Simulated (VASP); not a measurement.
# Ta (Pm-3m) in VASP: notebook

The runs below take Ta through single point, with PBE.

Everything below comes from runs of VASP 6.6.1. Logs are shortened: lines on timing, memory, paths and dates and some standing lists are left out, and cuts for length are marked.

## 1. The cell of the first run

Symmetry: Pm-3m, No. 221, cubic system. The conventional cell has a = 2.704 Å, b = 2.704 Å, c = 2.704 Å, α = 90.00°, β = 90.00°, γ = 90.00°. Within 3.6 Å of Ta (site symmetry m-3m) lie 6 Ta at 2.70 Å.

## 2. Single point, PBE (volume scaled by 0.96)

The input, INCAR:

```
SYSTEM = Ta
PREC = Accurate
ENCUT = 520
EDIFF = 1E-7
ISMEAR = -1
SIGMA = 0.03
LREAL = .False.
LASPH = .True.
NELM = 100
ALGO = Normal
ISIF = 2
LWAVE = .False.
LCHARG = .True.
GGA = PE
LELF = .True.
LVHAR = .True.
NBANDS = 12
```

The input, KPOINTS:

```
regular mesh
0
Gamma
  13 13 13
  0 0 0
```

The input, POSCAR:

```
Ta
1.0
    2.7044412442      0.0000000000      0.0000000000
    0.0000000000      2.7044412442      0.0000000000
    0.0000000000      0.0000000000      2.7044412442
Ta
1
Direct
    0.0000000000      0.0000000000      0.0000000000
```

Potentials or basis: VASP PAW PBE potentials, release 64 (Ta_pv).

On the command line:

```
> cat potpaw_PBE.64/Ta_pv/POTCAR > POTCAR
> mpirun -np 1 vasp_std > vasp.out
```

OUTCAR:

```text
SYSTEM = Ta
   PREC = Accurate
   ENCUT = 520
   EDIFF = 1E-7
   ISMEAR = -1
   LREAL = .False.
   LASPH = .True.
   NELM = 100
   ISIF = 2
   GGA = PE

 ion  position               nearest neighbor table
   1  0.000  0.000  0.000-

  LATTYP: Found a simple cubic cell.
 ALAT       =     2.7044412442

  Lattice vectors:

 A1 = (   2.7044412442,   0.0000000000,   0.0000000000)
 A2 = (   0.0000000000,   2.7044412442,   0.0000000000)
 A3 = (   0.0000000000,   0.0000000000,   2.7044412442)

Analysis of symmetry for initial positions (statically):
=====================================================================
 Subroutine PRICEL returns:
 Original cell was already a primitive cell.

 Routine SETGRP: Setting up the symmetry group for a
 simple cubic supercell.

 Subroutine GETGRP returns: Found 48 space group operations
 (whereof 48 operations were pure point group operations)
 out of a pool of 48 trial point group operations.

The static configuration has the point symmetry O_h .

Analysis of symmetry for dynamics (positions and initial velocities):
=====================================================================
 Subroutine PRICEL returns:
 Original cell was already a primitive cell.

 Routine SETGRP: Setting up the symmetry group for a
 simple cubic supercell.

 Subroutine GETGRP returns: Found 48 space group operations
 (whereof 48 operations were pure point group operations)
 out of a pool of 48 trial point group operations.

The dynamic configuration has the point symmetry O_h .

 Subroutine INISYM returns: Found 48 space group operations
 (whereof 48 operations are pure point group operations),
 and found     1 'primitive' translations

----------------------------------------------------------------------------------------

                                     Primitive cell

  volume of cell :      19.7803

  direct lattice vectors                    reciprocal lattice vectors
     2.704441244  0.000000000  0.000000000     0.369762147  0.000000000  0.000000000
     0.000000000  2.704441244  0.000000000     0.000000000  0.369762147  0.000000000
     0.000000000  0.000000000  2.704441244     0.000000000  0.000000000  0.369762147

  length of vectors
     2.704441244  2.704441244  2.704441244     0.369762147  0.369762147  0.369762147

  position of ions in fractional coordinates (direct lattice)
     0.000000000  0.000000000  0.000000000

  ion indices of the primitive-cell ions
   primitive index   ion index
                 1           1

----------------------------------------------------------------------------------------

 KPOINTS: regular mesh

Automatic generation of k-mesh.
 Grid dimensions read from file:
 generate k-points for:   13   13   13

 Generating k-lattice:

  Cartesian coordinates                     Fractional coordinates (reciprocal lattice)
     0.028443242  0.000000000  0.000000000     0.076923077  0.000000000  0.000000000
     0.000000000  0.028443242  0.000000000     0.000000000  0.076923077  0.000000000
     0.000000000  0.000000000  0.028443242     0.000000000  0.000000000  0.076923077

  Length of vectors
     0.028443242  0.028443242  0.028443242

  Shift w.r.t. Gamma in fractional coordinates (k-lattice)
     0.000000000  0.000000000  0.000000000

 Subroutine IBZKPT returns following result:
 ===========================================

 Found     84 irreducible k-points:

 Following reciprocal coordinates:
            Coordinates               Weight
  0.000000  0.000000  0.000000      1.000000
  0.076923  0.000000  0.000000      6.000000
  0.153846  0.000000  0.000000      6.000000
  0.230769  0.000000  0.000000      6.000000
  0.307692  0.000000  0.000000      6.000000
  0.384615  0.000000  0.000000      6.000000
[... 16 lines left out ...]
  0.307692  0.307692  0.000000     12.000000
  0.384615  0.307692  0.000000     24.000000
 [... further k-points ...]
   k-points           NKPTS =     84   k-points in BZ     NKDIM =     84   number of bands    NBANDS=     12
   number of dos      NEDOS =    301   number of ions     NIONS =      1
   total plane-waves  NPLWV =   8000
   dimension x,y,z NGX =    20 NGY =   20 NGZ =   20
   dimension x,y,z NGXF=    40 NGYF=   40 NGZF=   40
   ions per type =               1
   NGX,Y,Z   is equivalent  to a cutoff of  12.29, 12.29, 12.29 a.u.
   NGXF,Y,Z  is equivalent  to a cutoff of  24.59, 24.59, 24.59 a.u.
 SYSTEM =  Ta
   PREC   = accura    normal or accurate (medium, high low for compatibility)
   ISTART =      0    job   : 0-new  1-cont  2-samecut
   ICHARG =      2    charge: 1-file 2-atom 10-const
   ISPIN  =      1    spin polarized calculation?
   LNONCOLLINEAR =      F non collinear calculations
   LSORBIT =      F    spin-orbit coupling
   LASPH  =      T    aspherical Exc in radial PAW
   ENCUT  =  520.0 eV  38.22 Ry    6.18 a.u.   5.03  5.03  5.03*2*pi/ulx,y,z
   NELM   =    100;   NELMIN=  2; NELMDL= -5     # of ELM steps
   EDIFF  = 0.1E-06   stopping-criterion for ELM
   LREAL  =      F    real-space projection
   EDIFFG = 0.1E-05   stopping-criterion for IOM
   NSW    =      0    number of steps for IOM
   IBRION =     -1    ionic relax: 0-MD 1-quasi-New 2-CG
   NFREE  =      0    steps in history (QN), initial steepest desc. (CG)
   ISIF   =      2    stress and relaxation
   ISYM   =      2    0-nonsym 1-usesym 2-fastsym
   POTIM  = 0.5000    time-step for ionic-motion
   TEBEG  =    0.0;   TEEND  =   0.0 temperature during run
   PSTRESS=    0.0 pullay stress
   NELECT =      11.0000    total number of electrons
   NUPDOWN=      -1.0000    fix difference up-down
   EMIN   =  10.00;   EMAX   =-10.00  energy-range for DOS
   EFERMI =   0.00;   METHOD = LEGACY
   ISMEAR =    -1;   SIGMA  =   0.03  broadening in eV -4-tet -1-fermi 0-gaus
   EFERMI_NEDOS =   21; number of points for ismear=-14 and -15
   IALGO  =     38    algorithm
   IMIX   =      4    mixing-type and parameters
     AMIX     =   0.40;   BMIX     =  1.00
     AMIX_MAG =   1.60;   BMIX_MAG =  1.00
  volume/ion in A,a.u.               =      19.78       133.48
  Fermi-wavevector in a.u.,A,eV,Ry     =   1.346258  2.544058 24.659329  1.812410
  Thomas-Fermi vector in A             =   2.474104
   LORBIT       =      0    0 simple, 1 ext, 2 COOP (PROOUT), +10 PAW based schemes
   GGA     = PE    functional components
   LHFCALC =     F    Hartree Fock is set to
   AEXX    =    0.0000 exact exchange contribution
   IVDW    =     0    specifies the selected vdW correction
   LEPSILON=     F    determine dielectric tensor
   LRPA    =     F    only Hartree local field effects (RPA)
 non-spin polarized calculation
  energy-cutoff  :      520.00
  volume of cell :       19.78
 maximum number of plane-waves:       543
   NGX = 11   NGY = 11   NGZ = 11

 number of electron      11.0000002 magnetization

 Free energy of the ion-electron system (eV)
  ---------------------------------------------------
  ext. energy  EPLUGINS =         0.00000000
  ---------------------------------------------------
  free energy    TOTEN  =       -10.68619379 eV

  energy without entropy =      -10.68380356  energy(sigma->0) =      -10.68499868

 E-fermi :   4.7522     XC(G=0): -12.0282

 val. band max:        4.7241222265   @ k =   0.2308   0.2308   0.0769
 cond. band min:       4.7778798211   @ k =   0.3846   0.3846   0.2308
 fundamental gap:      0.0537575946
 Fermi energy:         4.7521520702

 k-point     1 :       0.0000    0.0000    0.0000
  band No.  band energies     occupation
      1     -28.5208      2.00000
      2     -28.5208      2.00000
      3     -28.5208      2.00000
      4      -2.6295      2.00000
      5       2.0292      2.00000
      6       2.0292      2.00000
      7      11.2037      0.00000
      8      11.2037      0.00000
      9      11.2037      0.00000
     10      19.2442      0.00000
     11      19.6801      0.00000
     12      19.6801      0.00000

 k-point     2 :       0.0769    0.0000    0.0000
  band No.  band energies     occupation
      1     -28.6041      2.00000
      2     -28.5139      2.00000
      3     -28.5139      2.00000
      4      -2.4426      2.00000
      5       2.0803      2.00000
      6       2.2245      2.00000
      7      10.8538      0.00000
      8      10.8538      0.00000
      9      11.2272      0.00000
     10      18.6984      0.00000
     11      19.2534      0.00000
     12      20.1176      0.00000

 k-point     3 :       0.1538    0.0000    0.0000
  band No.  band energies     occupation
      1     -28.8298      2.00000
      2     -28.4947      2.00000
      3     -28.4947      2.00000
      4      -1.9294      2.00000
      5       2.2254      2.00000
      6       2.7877      2.00000
      7      10.0241      0.00000
      8      10.0241      0.00000
      9      11.2929      0.00000
     10      16.9470      0.00000
     11      19.2504      0.00000
     12      21.1945      0.00000
[... 286 lines left out ...]
 k-point    23 :       0.3077    0.3077    0.0000
  band No.  band energies     occupation
      1     -29.3537      2.00000
      2     -29.3183      2.00000
      3     -28.3588      2.00000
      4       1.2999      2.00000
      5       2.9750      2.00000
      6       6.4832      0.00000
      7       7.0065      0.00000
      8       8.5521      0.00000
      9       8.9354      0.00000
     10      16.0411      0.00000
     11      18.1060      0.00000
     12      19.2655      0.00000

 k-point    24 :       0.3846    0.3077    0.0000
  band No.  band energies     occupation
      1     -29.5790      2.00000
      2     -29.3020      2.00000
      3     -28.3354      2.00000
      4       1.5454      2.00000
      5       2.7682      2.00000
      6       6.7371      0.00000
      7       8.1271      0.00000
      8       8.2545      0.00000
      9       8.9230      0.00000
     10      15.3435      0.00000
     11      18.7199      0.00000
     12      19.2855      0.00000

 [... further k-points ...]
[... 5 lines left out ...]
  --------------------------------------------------------------------------------------
  -------------------------------------------------------------------------------------
  Total        0.8036194      0.8036194      0.8036194      0.0000000     -0.0000000      0.0000000
  in kB       65.0921120     65.0921120     65.0921120      0.0000000     -0.0000000      0.0000000
  external PRESSURE =      65.0921120 kB  Pullay stress =       0.0000000 kB

 VOLUME and BASIS-vectors are now :
 -----------------------------------------------------------------------------
  energy-cutoff  :      520.00
  volume of cell :       19.78
      direct lattice vectors                 reciprocal lattice vectors
     2.704441244  0.000000000  0.000000000     0.369762147  0.000000000  0.000000000
     0.000000000  2.704441244  0.000000000     0.000000000  0.369762147  0.000000000
     0.000000000  0.000000000  2.704441244     0.000000000  0.000000000  0.369762147

 POSITION                                       TOTAL-FORCE (eV/Angst)
 -----------------------------------------------------------------------------------
      0.00000      0.00000      0.00000         0.000000      0.000000      0.000000
 -----------------------------------------------------------------------------------
    total drift:                               -0.000000      0.000000      0.000000

  FREE ENERGIE OF THE ION-ELECTRON SYSTEM (eV)
  ---------------------------------------------------
  free  energy   TOTEN  =       -10.6861937933 eV

  energy  without entropy=      -10.6838035579  energy(sigma->0) =      -10.68499868
```

Run time: 21 s. Hardware: 1 thread of AMD EPYC 7R13, shared host; peak memory 0.14 GiB.

Results:

```
Free energy : -10.6862 eV
Pressure    : 6.5 GPa
```

Levels at points of the mesh, in eV from the Fermi level:
| k point | band 4 | band 5 | band 6 | band 7 | band 8 | band 9 |
| --- | --- | --- | --- | --- | --- | --- |
| (0.00, 0.00, 0.00) | -7.38 | -2.72 | -2.72 | 6.45 | 6.45 | 6.45 |

Caveat: the cell differs from its parent crystal (volume scaled by 0.96); spin-orbit coupling is left out, which moves the levels of the heavy elements.

## 3. Single point, PBE (volume scaled by 0.98)

The input, INCAR:

```
PREC = Accurate
ENCUT = 520
EDIFF = 1E-6
ISMEAR = -1
SIGMA = 0.03
LREAL = F
LASPH = T
NELM = 80
ALGO = Normal
ISIF = 2
LWAVE = F
LCHARG = T
GGA = PE
LELF = T
LVHAR = T
NBANDS = 12
```

The input, KPOINTS:

```
regular mesh
0
Gamma
  13 13 13
```

The input, POSCAR:

```
Ta
1.0
    2.7230931525      0.0000000000      0.0000000000
    0.0000000000      2.7230931525      0.0000000000
    0.0000000000      0.0000000000      2.7230931525
Ta
1
Direct
    0.0000000000      0.0000000000      0.0000000000
```

Potentials or basis: VASP PAW PBE potentials, release 64 (Ta_pv).

On the command line:

```
> cat potpaw_PBE.64/Ta_pv/POTCAR > POTCAR
> mpirun -np 1 vasp_std > vasp.out
```

It took 18 s on 1 thread of AMD EPYC 7R13, shared host; peak memory 0.14 GiB.

Results (log left out):

| Quantity | Value |
| --- | --- |
| Free energy | -10.6987 eV |
| Pressure | 3.1 GPa |

Levels at points of the mesh, in eV from the Fermi level:
```
           k point  band 4  band 5  band 6  band 7  band 8  band 9
(0.00, 0.00, 0.00)   -7.31   -2.65   -2.65    6.30    6.30    6.30
```

Caveat: the cell differs from its parent crystal (volume scaled by 0.98); spin-orbit coupling is left out, which moves the levels of the heavy elements.

## 4. Single point, PBE

This run uses another cell than the first one, of 20.60 Å³/atom, 1.042 times its volume.

The input, INCAR:

```
PREC = Accurate
ENCUT = 520
EDIFF = 1E-7
ISMEAR = -1
SIGMA = 0.03
LREAL = F
LASPH = T
NELM = 100
ALGO = Normal
ISIF = 2
LWAVE = F
LCHARG = F
GGA = PE
NBANDS = 12
```

KPOINTS is that of step 3.

The input, POSCAR:

```
Ta
1.0
    2.7414929887      0.0000000000      0.0000000000
    0.0000000000      2.7414929887      0.0000000000
    0.0000000000      0.0000000000      2.7414929887
Ta
1
Direct
    0.0000000000      0.0000000000      0.0000000000
```

On the command line:

```
> cat potpaw_PBE.64/Ta_pv/POTCAR > POTCAR
> mpirun -np 1 vasp_std > vasp.out
```

It took 20 s on 1 thread of AMD EPYC 7R13, shared host; peak memory 0.14 GiB.

It converged, with:

```yaml
Free_energy: -10.7029 eV
Pressure: 0.1 GPa
```

Levels at points of the mesh, in eV from the Fermi level:
| k point | band 3 | band 4 | band 5 | band 6 | band 7 | band 8 | band 9 | band 10 |
| --- | --- | --- | --- | --- | --- | --- | --- | --- |
| (0.00, 0.00, 0.00) | -33.41 | -7.23 | -2.58 | -2.58 | 6.14 | 6.14 | 6.14 | 14.38 |

Caveat: spin-orbit coupling is left out, which moves the levels of the heavy elements.

## 5. Single point, PBE (volume scaled by 1.02)

The input, INCAR:

```
  PREC = Accurate
  ENCUT = 520
  EDIFF = 1E-7
  ISMEAR = -1
  SIGMA = 0.03
  LREAL = False
  LASPH = True
  NELM = 100
  ALGO = Normal
  ISIF = 2
  LWAVE = False
  LCHARG = True
  GGA = PE
  LELF = True
  LVHAR = True
  NBANDS = 12
```

The input, KPOINTS:

```
Automatic mesh
0
Gamma
  13 13 13
```

The input, POSCAR:

```
Ta
1.0
    2.7596491006      0.0000000000      0.0000000000
    0.0000000000      2.7596491006      0.0000000000
    0.0000000000      0.0000000000      2.7596491006
Ta
1
Direct
    0.0000000000      0.0000000000      0.0000000000
```

On the command line:

```
> cat potpaw_PBE.64/Ta_pv/POTCAR > POTCAR
> mpirun -np 1 vasp_std > vasp.out
```

It took 24 s on 1 thread of AMD EPYC 7R13, shared host; peak memory 0.15 GiB.

Results (log left out):

```
Free energy : -10.6997 eV
Pressure    : -2.7 GPa
```

Levels at points of the mesh, in eV from the Fermi level:
```tsv
k point	band 3	band 4	band 5	band 6	band 7	band 8	band 9	band 10
(0.00, 0.00, 0.00)	-33.47	-7.16	-2.51	-2.51	6.00	6.00	6.00	14.32
```

Caveat: the cell differs from its parent crystal (volume scaled by 1.02); spin-orbit coupling is left out, which moves the levels of the heavy elements.

## 6. Single point, PBE (volume scaled by 1.04)

The input, INCAR:

```
SYSTEM = Ta
ALGO = Normal
EDIFF = 1E-6
ENCUT = 520
GGA = PE
ISIF = 2
ISMEAR = -1
LASPH = .TRUE.
LCHARG = .FALSE.
LREAL = .FALSE.
LWAVE = .FALSE.
NBANDS = 12
NELM = 60
PREC = Accurate
SIGMA = 0.03
```

The input, KPOINTS:

```
k-points
0
G
  13 13 13
  0 0 0
```

The input, POSCAR:

```
Ta
1.0
    2.7775694020      0.0000000000      0.0000000000
    0.0000000000      2.7775694020      0.0000000000
    0.0000000000      0.0000000000      2.7775694020
Ta
1
Direct
    0.0000000000      0.0000000000      0.0000000000
```

Potentials or basis: VASP PAW PBE potentials, release 64 (Ta_pv).

On the command line:

```
> cat potpaw_PBE.64/Ta_pv/POTCAR > POTCAR
> mpirun -np 1 vasp_std > vasp.out
```

Run time: 21 s. Hardware: 1 thread of AMD EPYC 7R13, shared host; peak memory 0.15 GiB.

The run converged. Its results:

* Free energy: -10.6897 eV
* Pressure: -5.2 GPa

Levels at points of the mesh, in eV from the Fermi level:
```
           k point  band 2  band 3  band 4  band 5  band 6  band 7  band 8  band 9  band 10  band 11
(0.00, 0.00, 0.00)  -33.54  -33.54   -7.09   -2.44   -2.44    5.86    5.86    5.86    14.14    14.14
```

Caveat: the cell differs from its parent crystal (volume scaled by 1.04); spin-orbit coupling is left out, which moves the levels of the heavy elements.

## 7. Summary

```tsv
cell	gap on the mesh (eV)	pressure (GPa)
a = 2.704 Å, 1 atom	none	6.5
a = 2.723 Å, 1 atom	none	3.1
a = 2.741 Å, 1 atom	none	0.1
a = 2.760 Å, 1 atom	none	-2.7
a = 2.778 Å, 1 atom	none	-5.2
```

Alike in all rows: task single point; level PBE; potentials or basis VASP PAW PBE potentials, release 64 (Ta_pv); no spin polarisation; k mesh 13 × 13 × 13; cutoff (eV) 520; smearing fermi-dirac 0.03 eV.

Caveats: spin-orbit coupling is left out, which moves the levels of the heavy elements.

Total energies depend on the potentials used, so only differences within one code and one set of settings carry meaning.
